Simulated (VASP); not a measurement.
**Ti: single point with r2SCAN**

Ti:

```
CELL_PARAMETERS angstrom
2.75965 0.00000 0.00000
-1.37982 2.54247 0.00000
0.00000 0.00000 4.63619
ATOMIC_POSITIONS crystal
Ti 0.33333 0.66667 0.25000
Ti 0.66667 0.33333 0.75000
```

This cell differs from its parent crystal: strain -0.0600 x Voigt [1, 0, 0, 0, 0, 0].

```json
{
 "Program": "VASP 6.6.1",
 "Task": "single point",
 "Functional": "r2SCAN",
 "Potentials or basis": "VASP PAW PBE potentials, release 64 (Ti_sv)",
 "Cutoff": "520 eV",
 "k mesh": "24 × 24 × 14",
 "Occupations": "gaussian, width 0.15 eV",
 "Spin": "no spin polarisation"
}
```

```json
{
  "Pressure": "8.6 GPa",
  "Largest force": "0.186 eV/Å",
  "Band gap on the k mesh": "zero (bands 12 and 13 overlap by 1.10 eV)"
}
```

Forces in eV/Å, atoms in the order of the input:
```
Ti   0.000  0.186  0.000
Ti   0.000 -0.186  0.000
```

Stress tensor (GPa, compression positive):
```
15.35  0.00  0.00
 0.00  4.78  0.00
 0.00  0.00  5.76
```

Levels at points of the mesh, in eV from the Fermi level:
| k point | band 10 | band 11 | band 12 | band 13 | band 14 | band 15 |
| --- | --- | --- | --- | --- | --- | --- |
| (0.00, 0.00, 0.00) | -3.01 | 0.50 | 0.54 | 0.84 | 1.13 | 1.42 |
| (0.50, 0.00, 0.00) | -2.47 | -2.15 | -0.44 | 0.47 | 0.87 | 1.43 |
| (0.00, 0.50, 0.00) | -2.39 | -2.14 | -0.92 | 0.58 | 0.99 | 1.16 |
| (0.00, 0.00, 0.50) | -4.77 | -0.05 | -0.05 | 0.53 | 0.53 | 1.32 |
| (0.50, 0.00, 0.50) | -2.83 | -0.97 | -0.97 | 1.67 | 1.67 | 2.04 |
| (0.00, 0.50, 0.50) | -2.87 | -1.03 | -1.03 | 1.18 | 1.18 | 2.42 |

Wall time 93 min on 1 thread of Oxide Virtual Turin-like Processor, on a shared host, peak memory 0.64 GiB.

Caveat: the cell differs from its parent crystal (strain -0.0600 x Voigt [1, 0, 0, 0, 0, 0]); the stress differs along the axes, from 5 to 15 GPa; the PAW data sets were made with another functional, which shifts forces and pressure a little.
